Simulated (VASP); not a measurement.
A run of VASP 6.6.1 is set up as follows.

Contents of INCAR:

```
PREC     = Accurate       # precision mode
ENCUT    = 600            # plane-wave cutoff, eV
EDIFF    = 1E-6           # SCF threshold, eV
ISMEAR   = 0              # smearing method
SIGMA    = 0.1            # smearing width, eV
LREAL    = F              # projectors in reciprocal space
LASPH    = T              # aspherical terms in the spheres
NELM     = 100            # most SCF steps
ALGO     = Normal         # electronic algorithm
ISIF     = 3              # what is computed and relaxed
LWAVE    = F              # write WAVECAR
LCHARG   = F              # write CHGCAR
GGA      = PE             # functional
IBRION   = 2              # ionic algorithm
NSW      = 100            # ionic steps
EDIFFG   = -0.01          # ionic threshold
```

The input KPOINTS:

```
Automatic mesh
0
Gamma
  16 16 16
```

The input POSCAR:

```
YP3
1.0
   -1.9457212184      1.9457212184      4.7313656079
    1.9457212184     -1.9457212184      4.7313656079
    1.9457212184      1.9457212184     -4.7313656079
Y P
1 3
Direct
    0.0000000000      0.0000000000      0.0000000000
    0.5000000000      0.5000000000      0.0000000000
    0.2500000000      0.7500000000      0.5000000000
    0.7500000000      0.2500000000      0.5000000000
```

Potentials or basis: VASP PAW PBE potentials, release 64 (Y_sv, P).

The run is started by

```sh
$ cat potpaw_PBE.64/Y_sv/POTCAR potpaw_PBE.64/P/POTCAR > POTCAR
$ mpirun -np 1 vasp_std > vasp.out
```

Estimate the relaxed cell.

a = 5.540 Å, b = 5.540 Å, c = 5.540 Å, α = 139.23°, β = 139.23°, γ = 59.02°.

Predict the space group after relaxing (to 0.1 Å).

I4/mmm (No. 139).

The path:
```tsv
step	energy change (eV)	largest force (eV/Å)	pressure (GPa)	volume (Å³)
1	0.0000	0.0000	-0.29	71.65
2	-0.0069	0.0000	0.37	71.31
3	-0.0080	0.0000	0.79	71.10
4	-0.0099	0.0000	-0.08	71.93
5	-0.0100	0.0000	0.08	71.77
6	-0.0100	0.0000	-0.02	71.82
```

Cost: the PBE cell relaxation behind this (4 atoms in its input) took 71 min on one MPI rank of Intel Xeon 6975P-C (Granite Rapids). The host was shared, so the time is rough.
